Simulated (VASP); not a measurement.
The system is MnSi.

```
CELL_PARAMETERS angstrom
4.55800 0.00000 0.00000
0.00000 4.55800 0.00000
0.00000 0.00000 4.55800
ATOMIC_POSITIONS crystal
Mn 0.13700 0.13700 0.13700
Mn 0.63700 0.36300 0.86300
Mn 0.86300 0.63700 0.36300
Mn 0.36300 0.86300 0.63700
Si 0.84500 0.84500 0.84500
Si 0.34500 0.65500 0.15500
Si 0.15500 0.34500 0.65500
Si 0.65500 0.15500 0.34500
```

- Program: VASP 6.6.1
- Task: relaxation of cell and atoms
- Functional: PBEsol
- Potentials or basis: VASP PAW PBE potentials, release 64 (Mn_pv, Si)
- Cutoff: 500 eV
- k mesh: 8 × 8 × 8
- Occupations: fermi-dirac, width 0.05 eV
- Spin: collinear spin, ferromagnetic start
- Starting moments: [1.0, 1.0, 1.0, 1.0, 0.0, 0.0, 0.0, 0.0] μB

At the start: pressure -11.6 GPa; volume 11.84 Å³/atom.

Task: Where does the relaxation end?

Result: Over 9 steps the energy falls by 25.0 meV/atom and the volume is 11.18 Å³/atom (-5.6 %); space group P2_13 (No. 198, to 0.1 Å) before and after; moment 3.64 μB per cell.

Step by step:
```tsv
step	energy change (eV)	largest force (eV/Å)	pressure (GPa)	volume (Å³)
1	0.0000	0.1834	-11.62	94.69
2	0.1404	0.5092	18.71	83.41
3	-0.1991	0.0745	-0.24	89.58
4	-0.1991	0.0805	0.00	89.48
5	-0.2001	0.0259	0.04	89.42
6	-0.2002	0.0061	0.06	89.40
7	-0.2002	0.0016	-0.09	89.45
8	-0.2002	0.0038	-0.02	89.42
9	-0.2002	0.0006	-0.03	89.41
```

Final structure:
```
Mn Si
1.0
     4.47165    0.00000    0.00000
     0.00000    4.47165    0.00000
     0.00000    0.00000    4.47165
Mn Si
4 4
Direct
  0.13717 0.13717 0.13717
  0.63717 0.36283 0.86283
  0.86283 0.63717 0.36283
  0.36283 0.86283 0.63717
  0.84537 0.84537 0.84537
  0.34537 0.65463 0.15463
  0.15463 0.34537 0.65463
  0.65463 0.15463 0.34537
```

Caveat: the PAW data sets were made with another functional, which shifts forces and pressure a little.

Time and hardware: the PBEsol cell relaxation behind this (8 atoms in its input) took 14 min on 4 MPI ranks of virtual AMD Turin. Launch command: `mpirun -np 4 vasp_std > vasp.out`. The host was shared, so the time is rough.
